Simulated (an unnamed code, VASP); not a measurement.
# IrO2 in VASP and in the unnamed code

```
Ir O
1.0
     4.50510    0.00000    0.00000
     0.00000    4.50510    0.00000
     0.00000    0.00000    3.15860
Ir O
2 4
Direct
  0.00000 0.00000 0.00000
  0.50000 0.50000 0.50000
  0.30770 0.30770 0.00000
  0.19230 0.80770 0.50000
  0.69230 0.69230 0.00000
  0.80770 0.19230 0.50000
```

Alike in both runs: task single point; functional r2SCAN; k mesh 4 × 4 × 6; occupations gaussian, width 0.1 eV; collinear spin.

|  | VASP | unnamed code |
| --- | --- | --- |
| version | VASP 6.6.1 | unnamed code |
| potentials or method | VASP PAW PBE potentials, release 64 (Ir, O) | scalar-relativistic, plane waves, PAW |
| plane-wave cutoff (eV) | 660 | 500 |
| valence electrons in the cell | 42 | 58 |

|  | VASP | unnamed code | unnamed code less VASP |
| --- | --- | --- | --- |
| gap on the k mesh at the Fermi level (eV) | none | none | - |
| pressure (GPa) | 2.1 | -1.8 | -3.95 |
| traceless stress, the component that is largest in VASP (GPa) | 1.40 | 0.42 | -0.974 |
| rms of the force components (eV/Å) | 0.059 | 0.066 | +0.0069 |
| net moment per atom (μB) | 0.00 | 0.01 | +0.013 |

VASP's potentials were made for PBE, not for r2SCAN. Atom by atom the forces differ by 0.007 eV/Å (rms over components). A gap of «none» marks a metal or a gap that the smearing closes. With one functional, cell and mesh, what is left measures potentials, basis and numerics. VASP's potentials hold 42 valence electrons a cell and the unnamed code's 58, so a difference there can come from the potentials and not from the codes. The unnamed code's warnings: seeded moment not kept, stability check not made.

Spin-orbit coupling is off throughout.

How long it took:

- unnamed code: 40 s of wall time on 2 threads of an Arm Neoverse V1, started by `dft run input.yaml --threads 2 --pin off --max-ram 5120MiB --backend cpu --events-out ev --progress --plain --runs-dir out`.

Each run was timed once on a shared host, so it is rough. A run may also have computed things that aren't shown. The unnamed code was a development build.
